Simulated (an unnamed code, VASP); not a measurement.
## Two plane-wave programs on BiS7

```xyz
8
Lattice="6.7412 0.0000 0.0000 -3.3706 5.8380 0.0000 0.0000 0.0000 5.0312" Properties=species:S:1:pos:R:3 pbc="T T T"
Bi    0.0000    0.0000    2.5156
S     1.7973    2.8543    0.9447
S     3.3706    0.1294    0.9447
S     4.9438    2.8543    0.9447
S     1.5733    2.9837    4.0865
S    -1.5733    2.9837    4.0865
S     0.0000    5.7086    4.0865
S     0.0000    0.0000    0.0000
```

Alike in both runs: functional PBE; k mesh 6 × 6 × 6; occupations gaussian, width 0.1 eV; no spin polarisation.

The unnamed code relaxed the structure, and its values are those at the end. VASP's run is a single point on that final structure, the one shown.

```csv
,VASP,unnamed code
version,VASP 6.6.1,unnamed code
potentials or method,"VASP PAW PBE potentials, release 64 (Bi_d, S)","scalar-relativistic, plane waves, PAW"
plane-wave cutoff (eV),520,420
valence electrons in the cell,57,57
```

The unnamed code gave:

* gap on the k mesh at the Fermi level (eV): none
* pressure (GPa): 0.0
* rms of the force components (eV/Å): 0.000

Problem. Which values does VASP return?

Solution. gap on the k mesh at the Fermi level (eV): none; pressure (GPa): -0.4; rms of the force components (eV/Å): 0.117.

A gap of «none» marks a metal or a gap that the smearing closes.

Spin-orbit coupling is off throughout.

Cost of the runs:

- unnamed code: 113 s of wall time on 1 thread of an Intel Xeon at 2.7 GHz, started by `dft run input.yaml --threads 1 --pin off --max-ram 2560MiB --backend cpu --events-out ev --progress --plain --runs-dir out`.

Each time is that of a single run on a shared host, so it is rough. The unnamed code's time covers its whole relaxation, of 7 steps. The unnamed code was a development build. These times show the scale of the cost.
